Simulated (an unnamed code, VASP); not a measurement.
# LiTa16: VASP beside the unnamed code

```
Ta Li
1.0
     6.62000    0.00000    0.00000
     0.00000    6.62000    0.00000
     0.00000    0.00000    6.62000
Ta Li
16 1
Direct
  0.00015 0.99909 0.99683
  0.50013 0.02235 0.96515
  0.00018 0.49015 0.99622
  0.00015 0.99907 0.50292
  0.25353 0.24230 0.24987
  0.50016 0.50751 0.00321
  0.50013 0.02223 0.53449
  0.74681 0.24231 0.24987
  0.00019 0.49014 0.50353
  0.21558 0.72757 0.24989
  0.24649 0.25968 0.74985
  0.50016 0.50752 0.49651
  0.78485 0.72744 0.24989
  0.75381 0.25967 0.74985
  0.24709 0.75075 0.74988
  0.75322 0.75073 0.74988
  0.50032 0.87498 0.24973
```

Alike in both runs: functional PBE; dispersion D3(BJ); k mesh 2 × 2 × 2; occupations fermi-dirac, width 0.15 eV; no spin polarisation.

The unnamed code relaxed the structure, and its values are those at the end. VASP's run is a single point on that final structure, the one shown.

|  | VASP | unnamed code |
| --- | --- | --- |
| version | VASP 6.6.1 | unnamed code |
| potentials or method | VASP PAW PBE potentials, release 64 (Ta_pv, Li_sv) | scalar-relativistic, plane waves, PAW |
| plane-wave cutoff (eV) | 520 | 420 |
| valence electrons in the cell | 179 | 211 |

```tsv
	VASP	unnamed code	unnamed code less VASP
rms of the force components (eV/Å)	0.004	0.001	-0.0025
```

VASP's potentials hold 179 valence electrons a cell and the unnamed code's 211, so a difference there can come from the potentials and not from the codes.

The k mesh is coarse, so the values compare programs but aren't converged. Spin-orbit coupling is off throughout. Noted on VASP's run: the cutoff is under 1.25 times that of the potentials, so the pressure is a little rough.

Run times:

|  | VASP | unnamed code |
| --- | --- | --- |
| wall time | not given | 37 s |
| run on | 1 core | 2 threads |
| processor | Intel Xeon Platinum 8488C (Sapphire Rapids) | Arm Neoverse V1 |
| launch command | `mpirun -np 1 vasp_std > vasp.out` | `dft run input.yaml --threads 2 --pin off --max-ram 5120MiB --backend cpu --events-out ev --progress --plain --runs-dir out` |

Each time is that of a single run on a shared host, so it is rough. The unnamed code's time covers its whole relaxation, of 5 steps. The unnamed code was a development build.
